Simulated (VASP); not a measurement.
# Ca (I4/mmm) in VASP: notebook

The runs below take Ca through single point, with PBEsol.

Everything below comes from runs of VASP 6.6.1. Logs are shortened: lines on timing, memory, paths and dates and some standing lists are left out, and cuts for length are marked.

### Step 1. The cell of the first run

It takes space group I4/mmm (No. 139, tetragonal). The conventional cell has a = 4.154 Å, b = 4.154 Å, c = 4.729 Å, α = 90.00°, β = 90.00°, γ = 90.00°. Ca (site symmetry 4/mmm) has 14 Ca at 3.77 to 4.73 Å within 5.0 Å.

### Step 2. Single point, PBEsol (biaxial strain in the a-b plane: -4.0 %, then relaxed in part)

INCAR reads:

```
PREC = Accurate
ENCUT = 520
EDIFF = 1E-6
ISMEAR = 0
SIGMA = 0.1
LREAL = False
LASPH = True
NELM = 100
ALGO = Fast
ISIF = 2
LWAVE = False
LCHARG = True
GGA = PS
LELF = True
LVHAR = True
NBANDS = 17
```

KPOINTS reads:

```
Automatic mesh
0
Gamma
  10 10 10
```

POSCAR reads:

```
Ca
1.0
    4.1544196493      0.0000000000      0.0000000000
    0.0000000000      4.1544196493      0.0000000000
    0.0000000000      0.0000000000      4.7290959737
Ca
2
Direct
    0.0000000000      0.0000000000      0.5000000000
    0.5000000000      0.5000000000      0.0000000000
```

Potentials or basis: VASP PAW PBE potentials, release 64 (Ca_sv).

The run is started by

```sh
> cat potpaw_PBE.64/Ca_sv/POTCAR > POTCAR
> mpirun -np 1 vasp_std > vasp.out
```

OUTCAR:

```text
PREC = Accurate
   ENCUT = 520
   EDIFF = 1E-6
   ISMEAR = 0
   LREAL = False
   LASPH = True
   NELM = 100
   ISIF = 2
   GGA = PS

 ion  position               nearest neighbor table
   1  0.000  0.000  0.500-
   2  0.500  0.500  0.000-

  LATTYP: Found a simple tetragonal cell.
 ALAT       =     4.1544196493
 C/A-ratio  =     1.1383289058

  Lattice vectors:

 A1 = (   4.1544196493,   0.0000000000,   0.0000000000)
 A2 = (   0.0000000000,   4.1544196493,   0.0000000000)
 A3 = (   0.0000000000,   0.0000000000,   4.7290959737)

Analysis of symmetry for initial positions (statically):
=====================================================================
 Subroutine PRICEL returns following result:

  LATTYP: Found a body centered tetragonal cell.
 ALAT       =     4.1544196493
 C/A-ratio  =     1.1383289058

  Lattice vectors:

 A1 = (  -2.0772098247,  -2.0772098247,  -2.3645479869)
 A2 = (   2.0772098247,   2.0772098247,  -2.3645479868)
 A3 = (   2.0772098247,  -2.0772098246,   2.3645479869)

   2 primitive cells build up your supercell.

 Routine SETGRP: Setting up the symmetry group for a
 simple tetragonal supercell.

 Subroutine GETGRP returns: Found 16 space group operations
 (whereof 16 operations were pure point group operations)
 out of a pool of 16 trial point group operations.

The static configuration has the point symmetry D_4h.

Analysis of symmetry for dynamics (positions and initial velocities):
=====================================================================
 Subroutine PRICEL returns following result:

  LATTYP: Found a body centered tetragonal cell.
 ALAT       =     4.1544196493
 C/A-ratio  =     1.1383289058

  Lattice vectors:

 A1 = (  -2.0772098247,  -2.0772098247,  -2.3645479869)
 A2 = (   2.0772098247,   2.0772098247,  -2.3645479868)
 A3 = (   2.0772098247,  -2.0772098246,   2.3645479869)

   2 primitive cells build up your supercell.

 Routine SETGRP: Setting up the symmetry group for a
 simple tetragonal supercell.

 Subroutine GETGRP returns: Found 16 space group operations
 (whereof 16 operations were pure point group operations)
 out of a pool of 16 trial point group operations.

The dynamic configuration has the point symmetry D_4h.

 Subroutine INISYM returns: Found 16 space group operations
 (whereof 16 operations are pure point group operations),
 and found     2 'primitive' translations

----------------------------------------------------------------------------------------

                                     Primitive cell

  volume of cell :      40.8102

  direct lattice vectors                    reciprocal lattice vectors
    -2.077209825 -2.077209825 -2.364547987     0.000000000 -0.240707508 -0.211456905
     2.077209825  2.077209825 -2.364547987     0.240707508  0.000000000 -0.211456905
     2.077209825 -2.077209825  2.364547987     0.240707508 -0.240707508  0.000000000

  length of vectors
     3.771032815  3.771032815  3.771032815     0.320396828  0.320396828  0.340411822

  position of ions in fractional coordinates (direct lattice)
     0.500000000  0.500000000  0.000000000

  ion indices of the primitive-cell ions
   primitive index   ion index
                 1           1

----------------------------------------------------------------------------------------

 KPOINTS: Automatic mesh

Automatic generation of k-mesh.
 Grid dimensions read from file:
 generate k-points for:   10   10   10

 Generating k-lattice:

  Cartesian coordinates                     Fractional coordinates (reciprocal lattice)
     0.024070751  0.000000000  0.000000000     0.100000000  0.000000000  0.000000000
     0.000000000  0.024070751  0.000000000     0.000000000  0.100000000  0.000000000
     0.000000000  0.000000000  0.021145691     0.000000000  0.000000000  0.100000000

  Length of vectors
     0.024070751  0.024070751  0.021145691

  Shift w.r.t. Gamma in fractional coordinates (k-lattice)
     0.000000000  0.000000000  0.000000000

 Subroutine IBZKPT returns following result:
 ===========================================

 Found    126 irreducible k-points:

 Following reciprocal coordinates:
            Coordinates               Weight
  0.000000  0.000000  0.000000      1.000000
  0.100000  0.000000  0.000000      4.000000
  0.200000  0.000000  0.000000      4.000000
  0.300000  0.000000  0.000000      4.000000
  0.400000  0.000000  0.000000      4.000000
  0.500000  0.000000  0.000000      2.000000
[... 16 lines left out ...]
  0.100000  0.000000  0.100000      8.000000
  0.200000  0.000000  0.100000      8.000000
 [... further k-points ...]
   k-points           NKPTS =    126   k-points in BZ     NKDIM =    126   number of bands    NBANDS=     17
   number of dos      NEDOS =    301   number of ions     NIONS =      2
   total plane-waves  NPLWV =  36864
   dimension x,y,z NGX =    32 NGY =   32 NGZ =   36
   dimension x,y,z NGXF=    64 NGYF=   64 NGZF=   72
   ions per type =               2
   NGX,Y,Z   is equivalent  to a cutoff of  12.81, 12.81, 12.66 a.u.
   NGXF,Y,Z  is equivalent  to a cutoff of  25.61, 25.61, 25.31 a.u.
 SYSTEM =  unknown system
   PREC   = accura    normal or accurate (medium, high low for compatibility)
   ISTART =      0    job   : 0-new  1-cont  2-samecut
   ICHARG =      2    charge: 1-file 2-atom 10-const
   ISPIN  =      1    spin polarized calculation?
   LNONCOLLINEAR =      F non collinear calculations
   LSORBIT =      F    spin-orbit coupling
   LASPH  =      T    aspherical Exc in radial PAW
   ENCUT  =  520.0 eV  38.22 Ry    6.18 a.u.   7.72  7.72  8.79*2*pi/ulx,y,z
   NELM   =    100;   NELMIN=  2; NELMDL= -5     # of ELM steps
   EDIFF  = 0.1E-05   stopping-criterion for ELM
   LREAL  =      F    real-space projection
   EDIFFG = 0.1E-04   stopping-criterion for IOM
   NSW    =      0    number of steps for IOM
   IBRION =     -1    ionic relax: 0-MD 1-quasi-New 2-CG
   NFREE  =      0    steps in history (QN), initial steepest desc. (CG)
   ISIF   =      2    stress and relaxation
   ISYM   =      2    0-nonsym 1-usesym 2-fastsym
   POTIM  = 0.5000    time-step for ionic-motion
   TEBEG  =    0.0;   TEEND  =   0.0 temperature during run
   PSTRESS=    0.0 pullay stress
   NELECT =      20.0000    total number of electrons
   NUPDOWN=      -1.0000    fix difference up-down
   EMIN   =  10.00;   EMAX   =-10.00  energy-range for DOS
   EFERMI =   0.00;   METHOD = LEGACY
   ISMEAR =     0;   SIGMA  =   0.10  broadening in eV -4-tet -1-fermi 0-gaus
   EFERMI_NEDOS =   21; number of points for ismear=-14 and -15
   IALGO  =     68    algorithm
   IMIX   =      4    mixing-type and parameters
     AMIX     =   0.40;   BMIX     =  1.00
     AMIX_MAG =   1.60;   BMIX_MAG =  1.00
  volume/ion in A,a.u.               =      40.81       275.40
  Fermi-wavevector in a.u.,A,eV,Ry     =   1.024437  1.935905 14.278919  1.049471
  Thomas-Fermi vector in A             =   2.158224
   LORBIT       =      0    0 simple, 1 ext, 2 COOP (PROOUT), +10 PAW based schemes
   GGA     = PS    functional components
   LHFCALC =     F    Hartree Fock is set to
   AEXX    =    0.0000 exact exchange contribution
   IVDW    =     0    specifies the selected vdW correction
   LEPSILON=     F    determine dielectric tensor
   LRPA    =     F    only Hartree local field effects (RPA)
 non-spin polarized calculation
 RMM-DIIS sequential band-by-band and
 Gauss-broadening in eV      SIGMA  =   0.10
  energy-cutoff  :      520.00
  volume of cell :       81.62
 maximum number of plane-waves:      2228
 NGX is ok and might be reduce to    32

 number of electron      20.0000006 magnetization

 Free energy of the ion-electron system (eV)
  ---------------------------------------------------
  ext. energy  EPLUGINS =         0.00000000
  ---------------------------------------------------
  free energy    TOTEN  =        -4.25061953 eV

  energy without entropy =       -4.23661222  energy(sigma->0) =       -4.24361588

 E-fermi :   2.0558     XC(G=0):  -7.9165

 val. band max:        2.0538812589   @ k =   0.2000   0.1000   0.1000
 cond. band min:       2.0601893473   @ k =   0.3000   0.0000   0.3000
 fundamental gap:      0.0063080885
 Fermi energy:         2.0557588006

 k-point     1 :       0.0000    0.0000    0.0000
  band No.  band energies     occupation
      1     -39.7409      2.00000
      2     -39.7111      2.00000
      3     -20.8572      2.00000
      4     -20.8292      2.00000
      5     -20.8292      2.00000
      6     -20.7313      2.00000
[... 9 lines left out ...]
     16       5.0911      0.00000
     17       5.7633      0.00000

 k-point     2 :       0.1000    0.0000    0.0000
  band No.  band energies     occupation
      1     -39.7400      2.00000
      2     -39.7116      2.00000
      3     -20.8535      2.00000
      4     -20.8306      2.00000
      5     -20.8264      2.00000
      6     -20.7377      2.00000
[... 9 lines left out ...]
     16       5.1018      0.00000
     17       5.7366      0.00000

 k-point     3 :       0.2000    0.0000    0.0000
  band No.  band energies     occupation
      1     -39.7373      2.00000
      2     -39.7132      2.00000
      3     -20.8428      2.00000
      4     -20.8338      2.00000
      5     -20.8187      2.00000
      6     -20.7550      2.00000
[... 9 lines left out ...]
     16       4.9984      0.00000
     17       5.5614      0.00000

 k-point     4 :       0.3000    0.0000    0.0000
  band No.  band energies     occupation
      1     -39.7334      2.00000
      2     -39.7159      2.00000
      3     -20.8356      2.00000
      4     -20.8262      2.00000
      5     -20.8069      2.00000
      6     -20.7785      2.00000
[... 9 lines left out ...]
     16       4.6596      0.00000
     17       4.8995      0.00000
[... 343 lines left out ...]
      1     -39.7401      2.00000
      2     -39.7118      2.00000
      3     -20.8548      2.00000
      4     -20.8267      2.00000
      5     -20.8267      2.00000
      6     -20.7337      2.00000
[... 9 lines left out ...]
     16       4.9849      0.00000
     17       5.7707      0.00000

 k-point    23 :       0.1000    0.0000    0.1000
  band No.  band energies     occupation
      1     -39.7392      2.00000
      2     -39.7123      2.00000
      3     -20.8535      2.00000
      4     -20.8260      2.00000
      5     -20.8241      2.00000
      6     -20.7432      2.00000
[... 9 lines left out ...]
     16       5.0285      0.00000
     17       5.6892      0.00000

 k-point    24 :       0.2000    0.0000    0.1000
  band No.  band energies     occupation
      1     -39.7367      2.00000
      2     -39.7138      2.00000
      3     -20.8516      2.00000
      4     -20.8211      2.00000
      5     -20.8167      2.00000
      6     -20.7640      2.00000
[... 9 lines left out ...]
     16       5.0167      0.00000
     17       5.1353      0.00000

 [... further k-points ...]

------------------------ aborting loop because EDIFF is reached ----------------------------------------

  FORCE on cell =-STRESS in cart. coord.  units (eV):
  Direction    XX          YY          ZZ          XY          YZ          ZX
  --------------------------------------------------------------------------------------
  -------------------------------------------------------------------------------------
  Total       -0.1022355     -0.1022355      0.0173594      0.0000000      0.0000000      0.0000000
  in kB       -2.0068429     -2.0068429      0.3407575      0.0000000      0.0000000      0.0000000
  external PRESSURE =      -1.2243094 kB  Pullay stress =       0.0000000 kB

 VOLUME and BASIS-vectors are now :
 -----------------------------------------------------------------------------
  energy-cutoff  :      520.00
  volume of cell :       81.62
      direct lattice vectors                 reciprocal lattice vectors
     4.154419649  0.000000000  0.000000000     0.240707508  0.000000000  0.000000000
     0.000000000  4.154419649  0.000000000     0.000000000  0.240707508  0.000000000
     0.000000000  0.000000000  4.729095974     0.000000000  0.000000000  0.211456905

 POSITION                                       TOTAL-FORCE (eV/Angst)
 -----------------------------------------------------------------------------------
      0.00000      0.00000      2.36455        -0.000000     -0.000000     -0.000000
      2.07721      2.07721      0.00000         0.000000      0.000000      0.000000
 -----------------------------------------------------------------------------------
    total drift:                                0.000000     -0.000000     -0.000000

  FREE ENERGIE OF THE ION-ELECTRON SYSTEM (eV)
  ---------------------------------------------------
  free  energy   TOTEN  =        -4.2506195271 eV

  energy  without entropy=       -4.2366122239  energy(sigma->0) =       -4.24361588
```

Wall time 70 s (1 thread of Intel Xeon 6975P-C (Granite Rapids), shared host); peak memory 0.28 GiB.

What came out:

```
Free energy            : -4.2506 eV
Pressure               : -0.1 GPa
Band gap on the k mesh : zero (bands 10 and 11 overlap by 0.35 eV)
```

Caveat: the cell differs from its parent crystal (biaxial strain in the a-b plane: -4.0 %, then relaxed in part); the PAW data sets were made with another functional, which shifts forces and pressure a little.

(Part 1 of 2 ends here.)
